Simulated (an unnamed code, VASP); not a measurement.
# Rh in VASP and in the unnamed code

```
CELL_PARAMETERS angstrom
2.73098 0.00000 0.00000
-1.36549 2.36510 0.00000
0.00000 0.00000 4.42849
ATOMIC_POSITIONS crystal
Rh 0.66667 0.33333 0.75000
Rh 0.33333 0.66667 0.25000
```

Alike in both runs: task single point; functional PBE; k mesh 6 × 6 × 4; occupations gaussian, width 0.1 eV; collinear spin.

|  | VASP | unnamed code |
| --- | --- | --- |
| version | VASP 6.6.1 | unnamed code |
| potentials or method | VASP PAW PBE potentials, release 64 (Rh_pv) | scalar-relativistic, plane waves |
| plane-wave cutoff (eV) | 500 | 1197 |
| valence electrons in the cell | 30 | 34 |

```tsv
	VASP	unnamed code	unnamed code less VASP
gap on the k mesh at the Fermi level (eV)	none	none	-
pressure (GPa)	-3.3	-3.4	-0.04
traceless stress, the component that is largest in VASP (GPa)	-3.54	-3.56	-0.024
```

A gap of «none» marks a metal or a gap that the smearing closes. VASP's potentials hold 30 valence electrons a cell and the unnamed code's 34, so a difference there can come from the potentials and not from the codes. The unnamed code's warnings: no starting moments, stability check not made.

The k mesh is coarse, so the values compare programs but aren't converged.

Cost of the runs:

- unnamed code: 12 s of wall time on 1 thread (processor not recorded), started by `dft run input.yaml --threads 1 --pin off --max-ram 1331MiB --backend cpu --events-out ev --progress --plain --runs-dir out`.

Each run was timed once on a host shared with other jobs, which can slow it. A run may also have computed things that aren't shown. The unnamed code was a development build.
